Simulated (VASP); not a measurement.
# SiH2F4 in VASP: further runs

SiH2F4 is run at these levels: PBE+D3(BJ); tasks: single point.

All numbers are computed with VASP 6.6.1; they aren't measurements. Logs are shortened: lines on timing, memory, paths and dates and some standing lists are left out, and cuts for length are marked.

## 1. The cell of the first run

The cell holds a disordered packing, 28 atoms: a = 8.123 Å, b = 8.123 Å, c = 8.123 Å, α = 90.00°, β = 90.00°, γ = 90.00°.

## 2. Single point, PBE+D3(BJ)

File INCAR:

```
PREC = Accurate
ENCUT = 520
EDIFF = 1E-6
ISMEAR = -1
SIGMA = 0.02
LREAL = False
LASPH = True
NELM = 120
ALGO = Normal
ISIF = 2
LWAVE = False
LCHARG = False
GGA = PE
IVDW = 12
NBANDS = 88
GGA_COMPAT = False
```

File KPOINTS:

```
Automatic mesh
0
Gamma
  1 1 1
```

File POSCAR:

```
SiH2F4
1.0
    8.1230960000      0.0000000000      0.0000000000
    0.0000000000      8.1230960000      0.0000000000
    0.0000000000      0.0000000000      8.1230960000
H Si F
8 4 16
Direct
    0.0315766304      0.3992073958      0.7447037435
    0.0762517149      0.3284461983      0.7757140873
    0.6359397944      0.3947878986      0.4122689182
    0.5755564135      0.4679127269      0.4094867277
    1.0241169131      0.6033290755      0.0655538233
    0.9624286110      0.5431549744      0.1101427338
    0.2052419422      0.8433483982      0.1005651047
    0.1877609227      0.8015293676      0.1765829186
    0.5900705839      0.4051287834      0.9344959114
    0.5871283560      0.8654951265      0.6290335606
    0.2028167585      0.3178344808      0.3305266859
    0.0992724941      0.8184441006      0.5774768635
    0.7093108342      0.4312887599      0.7837405836
    0.4119611537      0.3761004425      0.8714903776
    0.6212532758      0.2493630507      1.0446140240
    0.6121680699      0.5635659113      1.0422257720
    0.7304727163      0.9856340489      0.6940334080
    0.6612380304      0.7178913065      0.5351654098
    0.4801863723      0.7947462396      0.7818570653
    0.4742526741      0.9660232995      0.5130309921
    0.2775665830      0.1430858382      0.2747474608
    0.2123451453      0.3560834440      0.5255631597
    0.2978051718      0.4530907920      0.2261083705
    0.0186997667      0.3233126877      0.2697493665
    0.1789465494      0.9656293610      0.6766754942
   -0.0033238558      0.7069841351      0.6968648407
    0.0001723481      0.8949174059      0.4259952117
    0.2503109652      0.7152445324      0.5044997622
```

Potentials or basis: VASP PAW PBE potentials, release 64 (H, Si, F).

Command:

```sh
cat potpaw_PBE.64/H/POTCAR potpaw_PBE.64/Si/POTCAR potpaw_PBE.64/F/POTCAR > POTCAR
mpirun -np 1 vasp_gam > vasp.out
```

OUTCAR:

```text
PREC = Accurate
   ENCUT = 520
   EDIFF = 1E-6
   ISMEAR = -1
   LREAL = False
   LASPH = True
   NELM = 120
   ISIF = 2
   GGA = PE
   IVDW = 12
 IVDW          = 12

 ion  position               nearest neighbor table
   1  0.032  0.399  0.745-   2 0.72
   2  0.076  0.328  0.776-   1 0.72
   3  0.636  0.395  0.412-   4 0.77
   4  0.576  0.468  0.409-   3 0.77
   5  0.024  0.603  0.066-   6 0.79
   6  0.962  0.543  0.110-   5 0.79
   7  0.205  0.843  0.101-   8 0.72
   8  0.188  0.802  0.177-   7 0.72
   9  0.590  0.405  0.934-  14 1.55  16 1.57  15 1.57  13 1.58
  10  0.587  0.865  0.629-  18 1.54  20 1.55  17 1.61  19 1.62
  11  0.203  0.318  0.331-  24 1.58  23 1.59  21 1.61  22 1.62
  12  0.099  0.818  0.577-  26 1.57  25 1.58  27 1.60  28 1.60
  13  0.709  0.431  0.784-   9 1.58
  14  0.412  0.376  0.871-   9 1.55
  15  0.621  0.249  0.045-   9 1.57
  16  0.612  0.564  0.042-   9 1.57
  17  0.730  0.986  0.694-  10 1.61
  18  0.661  0.718  0.535-  10 1.54
[... 8 lines left out ...]
  27  0.000  0.895  0.426-  12 1.60
  28  0.250  0.715  0.504-  12 1.60

  LATTYP: Found a simple cubic cell.
 ALAT       =     8.1230960000

  Lattice vectors:

 A1 = (   8.1230960000,   0.0000000000,   0.0000000000)
 A2 = (   0.0000000000,   8.1230960000,   0.0000000000)
 A3 = (   0.0000000000,   0.0000000000,   8.1230960000)

Analysis of symmetry for initial positions (statically):
=====================================================================
 Subroutine PRICEL returns:
 Original cell was already a primitive cell.

 Routine SETGRP: Setting up the symmetry group for a
 simple cubic supercell.

 Subroutine GETGRP returns: Found  1 space group operations
 (whereof  1 operations were pure point group operations)
 out of a pool of 48 trial point group operations.

The static configuration has the point symmetry C_1 .

Analysis of symmetry for dynamics (positions and initial velocities):
=====================================================================
 Subroutine PRICEL returns:
 Original cell was already a primitive cell.

 Routine SETGRP: Setting up the symmetry group for a
 simple cubic supercell.

 Subroutine GETGRP returns: Found  1 space group operations
 (whereof  1 operations were pure point group operations)
 out of a pool of 48 trial point group operations.

The dynamic configuration has the point symmetry C_1 .

 Subroutine INISYM returns: Found  1 space group operations
 (whereof  1 operations are pure point group operations),
 and found     1 'primitive' translations

----------------------------------------------------------------------------------------

                                     Primitive cell

  volume of cell :     536.0000

  direct lattice vectors                    reciprocal lattice vectors
     8.123096000  0.000000000  0.000000000     0.123105771  0.000000000  0.000000000
     0.000000000  8.123096000  0.000000000     0.000000000  0.123105771  0.000000000
     0.000000000  0.000000000  8.123096000     0.000000000  0.000000000  0.123105771

  length of vectors
     8.123096000  8.123096000  8.123096000     0.123105771  0.123105771  0.123105771

  position of ions in fractional coordinates (direct lattice)
     0.031576630  0.399207396  0.744703743
     0.076251715  0.328446198  0.775714087
     0.635939794  0.394787899  0.412268918
     0.575556414  0.467912727  0.409486728
     0.024116913  0.603329075  0.065553823
     0.962428611  0.543154974  0.110142734
[... 20 lines left out ...]
     0.000172348  0.894917406  0.425995212
     0.250310965  0.715244532  0.504499762

  ion indices of the primitive-cell ions
   primitive index   ion index
                 1           1
                 2           2
                 3           3
                 4           4
                 5           5
                 6           6
[... 20 lines left out ...]
                27          27
                28          28

----------------------------------------------------------------------------------------

 KPOINTS: Automatic mesh

Automatic generation of k-mesh.
 Grid dimensions read from file:
 generate k-points for:    1    1    1

 Generating k-lattice:

  Cartesian coordinates                     Fractional coordinates (reciprocal lattice)
     0.123105771  0.000000000  0.000000000     1.000000000  0.000000000  0.000000000
     0.000000000  0.123105771  0.000000000     0.000000000  1.000000000  0.000000000
     0.000000000  0.000000000  0.123105771     0.000000000  0.000000000  1.000000000

  Length of vectors
     0.123105771  0.123105771  0.123105771

  Shift w.r.t. Gamma in fractional coordinates (k-lattice)
     0.000000000  0.000000000  0.000000000

 Subroutine IBZKPT returns following result:
 ===========================================

 Found      1 irreducible k-points:

 Following reciprocal coordinates:
            Coordinates               Weight
  0.000000  0.000000  0.000000      1.000000
   k-points           NKPTS =      1   k-points in BZ     NKDIM =      1   number of bands    NBANDS=     88
   number of dos      NEDOS =    301   number of ions     NIONS =     28
   total plane-waves  NPLWV = 216000
   dimension x,y,z NGX =    60 NGY =   60 NGZ =   60
   dimension x,y,z NGXF=   120 NGYF=  120 NGZF=  120
   ions per type =               8   4  16
   NGX,Y,Z   is equivalent  to a cutoff of  12.28, 12.28, 12.28 a.u.
   NGXF,Y,Z  is equivalent  to a cutoff of  24.56, 24.56, 24.56 a.u.
 SYSTEM =  unknown system
   PREC   = accura    normal or accurate (medium, high low for compatibility)
   ISTART =      0    job   : 0-new  1-cont  2-samecut
   ICHARG =      2    charge: 1-file 2-atom 10-const
   ISPIN  =      1    spin polarized calculation?
   LNONCOLLINEAR =      F non collinear calculations
   LSORBIT =      F    spin-orbit coupling
   LASPH  =      T    aspherical Exc in radial PAW
   ENCUT  =  520.0 eV  38.22 Ry    6.18 a.u.  15.10 15.10 15.10*2*pi/ulx,y,z
   NELM   =    120;   NELMIN=  2; NELMDL= -5     # of ELM steps
   EDIFF  = 0.1E-05   stopping-criterion for ELM
   LREAL  =      F    real-space projection
   EDIFFG = 0.1E-04   stopping-criterion for IOM
   NSW    =      0    number of steps for IOM
   IBRION =     -1    ionic relax: 0-MD 1-quasi-New 2-CG
   NFREE  =      0    steps in history (QN), initial steepest desc. (CG)
   ISIF   =      2    stress and relaxation
   ISYM   =      2    0-nonsym 1-usesym 2-fastsym
   POTIM  = 0.5000    time-step for ionic-motion
   TEBEG  =    0.0;   TEEND  =   0.0 temperature during run
   PSTRESS=    0.0 pullay stress
   NELECT =     136.0000    total number of electrons
   NUPDOWN=      -1.0000    fix difference up-down
   EMIN   =  10.00;   EMAX   =-10.00  energy-range for DOS
   EFERMI =   0.00;   METHOD = LEGACY
   ISMEAR =    -1;   SIGMA  =   0.02  broadening in eV -4-tet -1-fermi 0-gaus
   EFERMI_NEDOS =   21; number of points for ismear=-14 and -15
   IALGO  =     38    algorithm
   IMIX   =      4    mixing-type and parameters
     AMIX     =   0.40;   BMIX     =  1.00
     AMIX_MAG =   1.60;   BMIX_MAG =  1.00
  volume/ion in A,a.u.               =      19.14       129.18
  Fermi-wavevector in a.u.,A,eV,Ry     =   1.036413  1.958537 14.614726  1.074152
  Thomas-Fermi vector in A             =   2.170803
   LORBIT       =      0    0 simple, 1 ext, 2 COOP (PROOUT), +10 PAW based schemes
   GGA     = PE    functional components
   LHFCALC =     F    Hartree Fock is set to
   AEXX    =    0.0000 exact exchange contribution
   IVDW    =    12    specifies the selected vdW correction
   LEPSILON=     F    determine dielectric tensor
   LRPA    =     F    only Hartree local field effects (RPA)
 non-spin polarized calculation
  energy-cutoff  :      520.00
  volume of cell :      536.00
 maximum number of plane-waves:      7206
   NGX = 31   NGY = 31   NGZ = 31

 number of electron     136.0000008 magnetization

 Free energy of the ion-electron system (eV)
  ---------------------------------------------------
  ext. energy  EPLUGINS =         0.00000000
  ---------------------------------------------------
  free energy    TOTEN  =      -139.17283447 eV

  energy without entropy =     -139.17283447  energy(sigma->0) =     -139.17283447

 E-fermi :  -5.2881     XC(G=0):  -6.1138

 val. band max:       -5.8373575906   @ k =   0.0000   0.0000   0.0000
 cond. band min:       1.4634743827   @ k =   0.0000   0.0000   0.0000
 fundamental gap:      7.3008319733
 Fermi energy:        -5.2881413060

 k-point     1 :       0.0000    0.0000    0.0000
  band No.  band energies     occupation
      1     -28.2353      2.00000
      2     -28.1174      2.00000
      3     -27.8765      2.00000
      4     -27.8056      2.00000
      5     -27.4674      2.00000
      6     -27.4015      2.00000
[... 72 lines left out ...]
     79       4.9152      0.00000
     80       5.1506      0.00000
 [bands above 80 left out]

------------------------ aborting loop because EDIFF is reached ----------------------------------------

 Edisp (eV)   -1.03949

 E8    (eV) :    -0.2878

  FORCE on cell =-STRESS in cart. coord.  units (eV):
  Direction    XX          YY          ZZ          XY          YZ          ZX
  --------------------------------------------------------------------------------------
  -------------------------------------------------------------------------------------
  Total       2.40972     1.41952    -1.30773    -2.09059    -0.14256     1.55643
  in kB       7.20297     4.24313    -3.90900    -6.24905    -0.42614     4.65240
  external pressure =        2.51 kB  Pullay stress =        0.00 kB

 VOLUME and BASIS-vectors are now :
 -----------------------------------------------------------------------------
  energy-cutoff  :      520.00
  volume of cell :      536.00
      direct lattice vectors                 reciprocal lattice vectors
     8.123096000  0.000000000  0.000000000     0.123105771  0.000000000  0.000000000
     0.000000000  8.123096000  0.000000000     0.000000000  0.123105771  0.000000000
     0.000000000  0.000000000  8.123096000     0.000000000  0.000000000  0.123105771

 POSITION                                       TOTAL-FORCE (eV/Angst)
 -----------------------------------------------------------------------------------
      0.25650      3.24280      6.04930        -0.542856      0.646771     -0.115749
      0.61940      2.66800      6.30120         0.365625     -0.697583      0.451125
      5.16580      3.20690      3.34890        -0.415662      0.411116     -0.028673
      4.67530      3.80090      3.32630         0.424027     -0.555206     -0.013313
      0.19590      4.90090      0.53250        -0.789681     -0.677553      0.468514
      7.81790      4.41210      0.89470         0.673064      0.792564     -0.604799
[... 20 lines left out ...]
      0.00140      7.26950      3.46040        -0.070922     -0.393151      0.529547
      2.03330      5.81000      4.09810        -0.536840     -0.089497      0.054900
 -----------------------------------------------------------------------------------
    total drift:                                0.000598     -0.002331      0.002720

  FREE ENERGIE OF THE ION-ELECTRON SYSTEM (eV)
  ---------------------------------------------------
  free  energy   TOTEN  =      -140.2123205278 eV

  energy  without entropy=     -140.2123205278  energy(sigma->0) =     -140.21232053
```

Run time: 50 s. Hardware: 1 thread of Intel Xeon 8481C, shared host; peak memory 0.47 GiB.

What came out:

* Free energy: -140.2123 eV
* Pressure: 0.3 GPa
* Largest force: 2.338 eV/Å
* Dispersion energy per atom: -0.037 eV

Forces in eV/Å, atoms in the order of the input:
```
H   -0.543  0.647 -0.116
H    0.366 -0.698  0.451
H   -0.416  0.411 -0.029
H    0.424 -0.555 -0.013
H   -0.790 -0.678  0.469
H    0.673  0.793 -0.605
H    0.276  0.581 -1.000
H   -0.181 -0.528  0.935
Si   0.432  0.142  0.280
Si  -0.118  0.451  2.291
Si   0.608 -0.345 -0.005
Si   1.036  0.505 -0.754
F    0.238 -0.362 -0.280
F   -1.235  0.206 -0.649
F    0.680 -0.494  0.227
F   -0.126  0.504  0.442
F   -0.483 -0.513 -0.113
F    0.720 -1.006 -0.667
F    0.726  0.471 -0.749
F   -0.568  0.823 -0.763
F   -0.284  0.725  0.688
F    0.221 -0.467 -1.585
F    0.127  0.051  0.337
F   -0.460 -0.187  0.334
F   -0.293  0.183  0.236
F   -0.422 -0.176  0.052
F   -0.071 -0.393  0.530
F   -0.537 -0.089  0.055
```

Caveat: the k points lie up to 0.77 Å⁻¹ apart.

(Part 1 of 2 ends here.)
